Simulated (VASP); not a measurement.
# Ti4H2O9 in VASP: single point with PBE+D3(BJ)

Aim: the single point of Ti4H2O9 with PBE+D3(BJ).

Everything below comes from runs of VASP 6.6.1. Logs are shortened: lines on timing, memory, paths and dates and some standing lists are left out, and cuts for length are marked.

### 1 The cell of the first run

The cell holds a slab with vacuum, 30 atoms: a = 5.909 Å, b = 6.517 Å, c = 25.288 Å, α = 90.00°, β = 90.00°, γ = 90.00°.

### 2 Single point, PBE+D3(BJ)

The input, INCAR:

```
SYSTEM = Ti4H2O9
PREC = Accurate
ENCUT = 520
EDIFF = 1E-7
ISMEAR = 0
SIGMA = 0.05
LREAL = Auto
LASPH = .TRUE.
NELM = 80
ALGO = Normal
ISIF = 2
LWAVE = .FALSE.
LCHARG = .FALSE.
LDIPOL = .TRUE.
IDIPOL = 3
DIPOL = 0.5 0.5 0.462
GGA = PE
IVDW = 12
NBANDS = 125
```

The input, KPOINTS:

```
Automatic mesh
0
G
  3 3 1
  0 0 0
```

The input, POSCAR:

```
Ti4H2O9
1.0
    5.9085268479      0.0000000000      0.0000000000
    0.0000000000      6.5169368653      0.0000000000
    0.0000000000      0.0000000000     25.2883098196
O Ti H
18 8 4
Direct
    0.0000000000      0.0000000000      0.3163517079
    0.5000000000      0.0000000000      0.3163517079
    0.2500000000      0.3043792190      0.3667642617
    0.7500000000      0.3043792190      0.3667642617
    0.2500000000      0.6956207810      0.3667642617
    0.7500000000      0.6956207810      0.3667642617
    0.0000000000      0.0000000000      0.4171768154
    0.5000000000      0.0000000000      0.4171768154
    0.0000000000      0.5000000000      0.4452044646
    0.5000000000      0.5000000000      0.4452044646
    0.2499532463      0.8102275633      0.4959650392
    0.7496512019      0.8081949168      0.4931122414
    0.2500501327      0.1928303457      0.5024196209
    0.7510947380      0.1925429601      0.5020868035
   -0.0001297013      0.5223264363      0.5459503921
    0.5009188630      0.5205666629      0.5458407831
   -0.0254700492     -0.0830927700      0.5807721987
    0.5332973912     -0.0791949547      0.5801017128
    0.0000000000      0.5000000000      0.3667642617
    0.5000000000      0.5000000000      0.3667642617
    0.2500000000      0.0000000000      0.3667642617
    0.7500000000      0.0000000000      0.3667642617
    0.0017325752     -0.0010880440      0.4903982321
    0.5019423089     -0.0022410916      0.4907514996
    0.2512775983      0.4976812519      0.5014149244
    0.7508736757      0.4979532034      0.5007222189
    0.8065751164     -0.0684528839      0.5871544478
    0.4316031244     -0.0177447502      0.6075895630
    0.9967056011      0.7649316763      0.5761534920
    0.5032224330      0.7704985276      0.5781916963
```

Potentials or basis: VASP PAW PBE potentials, release 64 (O, Ti_sv, H).

On the command line:

```sh
$ cat potpaw_PBE.64/O/POTCAR potpaw_PBE.64/Ti_sv/POTCAR potpaw_PBE.64/H/POTCAR > POTCAR
$ mpirun -np 1 vasp_std > vasp.out
```

OUTCAR:

```text
SYSTEM = Ti4H2O9
   PREC = Accurate
   ENCUT = 520
   EDIFF = 1E-7
   ISMEAR = 0
   LREAL = Auto
   LASPH = .TRUE.
   NELM = 80
   ISIF = 2
   GGA = PE
   IVDW = 12
 IVDW          = 12

 ion  position               nearest neighbor table
   1  0.000  0.000  0.316-  21 1.95  22 1.95
   2  0.500  0.000  0.316-  21 1.95  22 1.95
   3  0.250  0.304  0.367-  19 1.95  20 1.95  21 1.98
   4  0.750  0.304  0.367-  19 1.95  20 1.95  22 1.98
   5  0.250  0.696  0.367-  19 1.95  20 1.95  21 1.98
   6  0.750  0.696  0.367-  19 1.95  20 1.95  22 1.98
   7  0.000  0.000  0.417-  23 1.85  22 1.95  21 1.95
   8  0.500  0.000  0.417-  24 1.86  22 1.95  21 1.95
   9  0.000  0.500  0.445-  19 1.98  26 2.03  25 2.06
  10  0.500  0.500  0.445-  20 1.98  26 2.04  25 2.04
  11  0.250  0.810  0.496-  23 1.92  24 1.93  25 2.04
  12  0.750  0.808  0.493-  24 1.92  23 1.94  26 2.03
  13  0.250  0.193  0.502-  23 1.96  24 1.98  25 1.99
  14  0.751  0.193  0.502-  24 1.96  23 1.97  26 1.99
  15  1.000  0.522  0.546-  26 1.87  25 1.87
  16  0.501  0.521  0.546-  25 1.86  26 1.87
  17  0.975  0.917  0.581-  29 1.01  27 1.01  23 2.35
  18  0.533  0.921  0.580-  30 1.00  28 1.00  24 2.32
  19  0.000  0.500  0.367-   3 1.95   4 1.95   5 1.95   6 1.95   9 1.98
  20  0.500  0.500  0.367-   3 1.95   4 1.95   5 1.95   6 1.95  10 1.98
  21  0.250  0.000  0.367-   7 1.95   8 1.95   1 1.95   2 1.95   3 1.98   5 1.98
  22  0.750  0.000  0.367-   7 1.95   8 1.95   1 1.95   2 1.95   4 1.98   6 1.98
  23  0.002  0.999  0.490-   7 1.85  11 1.92  12 1.94  13 1.96  14 1.97  17 2.35
  24  0.502  0.998  0.491-   8 1.86  12 1.92  11 1.93  14 1.96  13 1.98  18 2.32
  25  0.251  0.498  0.501-  16 1.86  15 1.87  13 1.99  11 2.04  10 2.04   9 2.06
  26  0.751  0.498  0.501-  15 1.87  16 1.87  14 1.99  12 2.03   9 2.03  10 2.04
  27  0.807  0.932  0.587-  17 1.01
  28  0.432  0.982  0.608-  18 1.00
  29  0.997  0.765  0.576-  17 1.01
  30  0.503  0.770  0.578-  18 1.00

  LATTYP: Found a simple orthorhombic cell.
 ALAT       =     5.9085268479
 B/A-ratio  =     1.1029715246
 C/A-ratio  =     4.2799686742

  Lattice vectors:

 A1 = (   5.9085268479,   0.0000000000,   0.0000000000)
 A2 = (   0.0000000000,   6.5169368653,   0.0000000000)
 A3 = (   0.0000000000,   0.0000000000,  25.2883098196)

Analysis of symmetry for initial positions (statically):
=====================================================================
 Subroutine PRICEL returns:
 Original cell was already a primitive cell.

 Routine SETGRP: Setting up the symmetry group for a
 simple orthorhombic supercell.

 Subroutine GETGRP returns: Found  1 space group operations
 (whereof  1 operations were pure point group operations)
 out of a pool of  8 trial point group operations.

The static configuration has the point symmetry C_1 .

Analysis of symmetry for dynamics (positions and initial velocities):
=====================================================================
 Subroutine PRICEL returns:
 Original cell was already a primitive cell.

 Routine SETGRP: Setting up the symmetry group for a
 simple orthorhombic supercell.

 Subroutine GETGRP returns: Found  1 space group operations
 (whereof  1 operations were pure point group operations)
 out of a pool of  8 trial point group operations.

The dynamic configuration has the point symmetry C_1 .

 Subroutine INISYM returns: Found  1 space group operations
 (whereof  1 operations are pure point group operations),
 and found     1 'primitive' translations

----------------------------------------------------------------------------------------

                                     Primitive cell

  volume of cell :     973.7389

  direct lattice vectors                    reciprocal lattice vectors
     5.908526848  0.000000000  0.000000000     0.169246925  0.000000000  0.000000000
     0.000000000  6.516936865  0.000000000     0.000000000  0.153446323  0.000000000
     0.000000000  0.000000000 25.288309820     0.000000000  0.000000000  0.039543963

  length of vectors
     5.908526848  6.516936865 25.288309820     0.169246925  0.153446323  0.039543963

  position of ions in fractional coordinates (direct lattice)
     0.000000000  0.000000000  0.316351708
     0.500000000  0.000000000  0.316351708
     0.250000000  0.304379219  0.366764262
     0.750000000  0.304379219  0.366764262
     0.250000000  0.695620781  0.366764262
     0.750000000  0.695620781  0.366764262
[... 22 lines left out ...]
     0.996705601  0.764931676  0.576153492
     0.503222433  0.770498528  0.578191696

  ion indices of the primitive-cell ions
   primitive index   ion index
                 1           1
                 2           2
                 3           3
                 4           4
                 5           5
                 6           6
[... 22 lines left out ...]
                29          29
                30          30

----------------------------------------------------------------------------------------

 KPOINTS: Automatic mesh

Automatic generation of k-mesh.
 Grid dimensions read from file:
 generate k-points for:    3    3    1

 Generating k-lattice:

  Cartesian coordinates                     Fractional coordinates (reciprocal lattice)
     0.056415642  0.000000000  0.000000000     0.333333333  0.000000000  0.000000000
     0.000000000  0.051148774  0.000000000     0.000000000  0.333333333  0.000000000
     0.000000000  0.000000000  0.039543963     0.000000000  0.000000000  1.000000000

  Length of vectors
     0.056415642  0.051148774  0.039543963

  Shift w.r.t. Gamma in fractional coordinates (k-lattice)
     0.000000000  0.000000000  0.000000000

 Subroutine IBZKPT returns following result:
 ===========================================

 Found      5 irreducible k-points:

 Following reciprocal coordinates:
            Coordinates               Weight
  0.000000  0.000000  0.000000      1.000000
  0.333333  0.000000  0.000000      2.000000
  0.000000  0.333333  0.000000      2.000000
  0.333333  0.333333  0.000000      2.000000
  0.333333 -0.333333  0.000000      2.000000
   k-points           NKPTS =      5   k-points in BZ     NKDIM =      5   number of bands    NBANDS=    125
   number of dos      NEDOS =    301   number of ions     NIONS =     30
   total plane-waves  NPLWV = 442368
   dimension x,y,z NGX =    48 NGY =   48 NGZ =  192
   dimension x,y,z NGXF=    96 NGYF=   96 NGZF=  384
   ions per type =              18   8   4
   NGX,Y,Z   is equivalent  to a cutoff of  13.51, 12.24, 12.62 a.u.
   NGXF,Y,Z  is equivalent  to a cutoff of  27.01, 24.49, 25.24 a.u.
 SYSTEM =  Ti4H2O9
   PREC   = accura    normal or accurate (medium, high low for compatibility)
   ISTART =      0    job   : 0-new  1-cont  2-samecut
   ICHARG =      2    charge: 1-file 2-atom 10-const
   ISPIN  =      1    spin polarized calculation?
   LNONCOLLINEAR =      F non collinear calculations
   LSORBIT =      F    spin-orbit coupling
   LASPH  =      T    aspherical Exc in radial PAW
   ENCUT  =  520.0 eV  38.22 Ry    6.18 a.u.  10.99 12.12 47.02*2*pi/ulx,y,z
   NELM   =     80;   NELMIN=  2; NELMDL= -5     # of ELM steps
   EDIFF  = 0.1E-06   stopping-criterion for ELM
   LREAL  =      T    real-space projection
   EDIFFG = 0.1E-05   stopping-criterion for IOM
   NSW    =      0    number of steps for IOM
   IBRION =     -1    ionic relax: 0-MD 1-quasi-New 2-CG
   NFREE  =      0    steps in history (QN), initial steepest desc. (CG)
   ISIF   =      2    stress and relaxation
   ISYM   =      2    0-nonsym 1-usesym 2-fastsym
   POTIM  = 0.5000    time-step for ionic-motion
   TEBEG  =    0.0;   TEEND  =   0.0 temperature during run
   PSTRESS=    0.0 pullay stress
   NELECT =     208.0000    total number of electrons
   NUPDOWN=      -1.0000    fix difference up-down
   EMIN   =  10.00;   EMAX   =-10.00  energy-range for DOS
   EFERMI =   0.00;   METHOD = LEGACY
   ISMEAR =     0;   SIGMA  =   0.05  broadening in eV -4-tet -1-fermi 0-gaus
   EFERMI_NEDOS =   21; number of points for ismear=-14 and -15
   IALGO  =     38    algorithm
   IMIX   =      4    mixing-type and parameters
     AMIX     =   0.40;   BMIX     =  1.00
     AMIX_MAG =   1.60;   BMIX_MAG =  1.00
  volume/ion in A,a.u.               =      32.46       219.04
  Fermi-wavevector in a.u.,A,eV,Ry     =   0.978622  1.849328 13.030321  0.957702
  Thomas-Fermi vector in A             =   2.109412
   LORBIT       =      0    0 simple, 1 ext, 2 COOP (PROOUT), +10 PAW based schemes
   GGA     = PE    functional components
   LHFCALC =     F    Hartree Fock is set to
   AEXX    =    0.0000 exact exchange contribution
   IVDW    =    12    specifies the selected vdW correction
   LEPSILON=     F    determine dielectric tensor
   LRPA    =     F    only Hartree local field effects (RPA)
 non-spin polarized calculation
 Gauss-broadening in eV      SIGMA  =   0.05
  energy-cutoff  :      520.00
  volume of cell :      973.74
 maximum number of plane-waves:     26257
 NGX is ok and might be reduce to    48

 dipolmoment           0.000000      0.000000      0.021813 electrons x Angstroem

 number of electron     207.9999951 magnetization

 dipolmoment           0.000000      0.000000     -0.289465 electrons x Angstroem

 Free energy of the ion-electron system (eV)
  ---------------------------------------------------
  ext. energy  EPLUGINS =         0.00000000
  ---------------------------------------------------
  free energy    TOTEN  =      -240.44285771 eV

  energy without entropy =     -240.44285771  energy(sigma->0) =     -240.44285771

 E-fermi :  -2.8879     XC(G=0):  -3.7911

 val. band max:       -3.2202258642   @ k =   0.0000   0.0000   0.0000
 cond. band min:      -1.6412460750   @ k =   0.0000   0.0000   0.0000
 fundamental gap:      1.5789797892
 Fermi energy:        -2.8879096068

 k-point     1 :       0.0000    0.0000    0.0000
  band No.  band energies     occupation
      1     -60.6591      2.00000
      2     -60.6186      2.00000
      3     -60.2163      2.00000
      4     -60.1460      2.00000
      5     -59.8819      2.00000
      6     -59.8400      2.00000
[... 108 lines left out ...]
    115      -0.3706      0.00000
    116      -0.3557      0.00000
[... 474 lines left out ...]
    115      -0.2579      0.00000
    116      -0.2141      0.00000
 [bands above 116 left out]

------------------------ aborting loop because EDIFF is reached ----------------------------------------

 vacuum level on the upper side and lower side of the slab       (xc-potential included)        -0.745         0.586

 Edisp (eV)   -4.54530

 E8    (eV) :    -1.8226

  FORCE on cell =-STRESS in cart. coord.  units (eV):
  Direction    XX          YY          ZZ          XY          YZ          ZX
  --------------------------------------------------------------------------------------
  -------------------------------------------------------------------------------------
  Total      -5.43899     3.53503    -8.06340     0.55149    -0.49616     0.76065
  in kB      -8.94924     5.81649   -13.26742     0.90742    -0.81637     1.25157
  external pressure =       -5.47 kB  Pullay stress =        0.00 kB

 VOLUME and BASIS-vectors are now :
 -----------------------------------------------------------------------------
  energy-cutoff  :      520.00
  volume of cell :      973.74
      direct lattice vectors                 reciprocal lattice vectors
     5.908526848  0.000000000  0.000000000     0.169246925  0.000000000  0.000000000
     0.000000000  6.516936865  0.000000000     0.000000000  0.153446323  0.000000000
     0.000000000  0.000000000 25.288309820     0.000000000  0.000000000  0.039543963

 POSITION                                       TOTAL-FORCE (eV/Angst)
 -----------------------------------------------------------------------------------
      0.00000      0.00000      8.00000        -0.001181      0.009146      2.181468
      2.95426      0.00000      8.00000         0.000554      0.005817      2.185223
      1.47713      1.98362      9.27485        -0.002586      1.302492     -0.870962
      4.43140      1.98362      9.27485        -0.000717      1.300613     -0.865263
      1.47713      4.53332      9.27485        -0.000245     -1.311548     -0.874249
      4.43140      4.53332      9.27485        -0.001087     -1.310283     -0.879867
[... 22 lines left out ...]
      5.88906      4.98501     14.56995        -0.100552      0.327086      0.016744
      2.97330      5.02129     14.62149        -0.109138     -0.300135     -0.082787
 -----------------------------------------------------------------------------------
    total drift:                                0.004057      0.002311      0.074414

  FREE ENERGIE OF THE ION-ELECTRON SYSTEM (eV)
  ---------------------------------------------------
  free  energy   TOTEN  =      -244.9881567008 eV

  energy  without entropy=     -244.9881567008  energy(sigma->0) =     -244.98815670

 vacuum level on the upper side and lower side of the slab         2.410         3.769
```

Wall time 52 min (1 thread of Intel Xeon Platinum 8259CL at 2.50GHz (Skylake/Cascade Lake), shared host); peak memory 1.1 GiB.

Results:

```
Free energy                : -244.9882 eV
Largest force              : 4.531 eV/Å
Band gap on the k mesh     : 1.58 eV
Dispersion energy per atom : -0.152 eV
```

Forces on the atoms (eV/Å):
```
O   -0.001  0.009  2.181
O    0.001  0.006  2.185
O   -0.003  1.302 -0.871
O   -0.001  1.301 -0.865
O    0.000 -1.312 -0.874
O   -0.001 -1.310 -0.880
O    0.045  0.200  1.565
O   -0.053  0.238  1.767
O    0.054 -0.210 -1.639
O   -0.060 -0.215 -1.641
O    0.124 -0.076 -0.011
O   -0.201 -0.089 -0.019
O    0.096  0.081  0.015
O   -0.086  0.072  0.008
O    0.018 -0.158  0.009
O    0.005  0.097  0.341
O    0.067 -0.043 -0.117
O   -0.982  0.676  1.090
Ti   0.005  0.020  3.969
Ti  -0.004  0.021  3.966
Ti   0.014 -0.021 -4.531
Ti  -0.010 -0.031 -4.531
Ti  -0.004 -0.063  0.641
Ti  -0.016  0.029 -0.330
Ti  -0.176 -0.003 -0.160
Ti   0.158 -0.003 -0.157
H    0.735 -0.020 -0.046
H    0.487 -0.523 -1.000
H   -0.101  0.327  0.017
H   -0.109 -0.300 -0.083
```
